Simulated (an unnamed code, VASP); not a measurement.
# ZrAs: VASP beside the unnamed code

```xyz
2
Lattice="3.6378 0.0000 0.0000 -1.8189 3.1505 0.0000 0.0000 0.0000 3.5503" Properties=species:S:1:pos:R:3 pbc="T T T"
Zr    0.0000    0.0000    0.0000
As    1.8189    1.0502    1.7752
```

Alike in both runs: task relaxation of cell and atoms; functional PBE; k mesh 6 × 6 × 6; occupations gaussian, width 0.05 eV; no spin polarisation.

```csv
,VASP,unnamed code
version,VASP 6.6.1,unnamed code
potentials or method,"VASP PAW PBE potentials, release 64 (Zr_sv, As)","scalar-relativistic, plane waves, PAW"
plane-wave cutoff (eV),500,420
valence electrons in the cell,17,27
```

The unnamed code gave:

```
gap on the k mesh at the Fermi level, each at its own relaxed structure (eV)  : none
relaxed volume (Å³/atom)                                                      : 20.77
relaxed length of the cell vector where the two differ most in proportion (Å) : 3.553
```

Which values does VASP return?

gap on the k mesh at the Fermi level, each at its own relaxed structure (eV): none; relaxed volume (Å³/atom): 20.79; relaxed length of the cell vector where the two differ most in proportion (Å): 3.560.

A gap of «none» marks a metal or a gap that the smearing closes. VASP's potentials hold 17 valence electrons a cell and the unnamed code's 27, so a difference there can come from the potentials and not from the codes.

Cost of the runs:

|  | VASP | unnamed code |
| --- | --- | --- |
| wall time | not given | 4.6 s |
| run on | 1 core | 2 threads |
| processor | Intel Xeon 8481C | Arm Neoverse V2 |
| launch command | `mpirun -np 1 vasp_std > vasp.out` | `dft run input.yaml --threads 2 --pin off --max-ram 2662MiB --backend cpu --events-out ev --progress --plain --runs-dir out` |

Each time is that of a single run on a host shared with other jobs, which can slow it. The unnamed code's time covers its whole relaxation, of 4 steps. The unnamed code was a development build. These times show the scale of the cost.
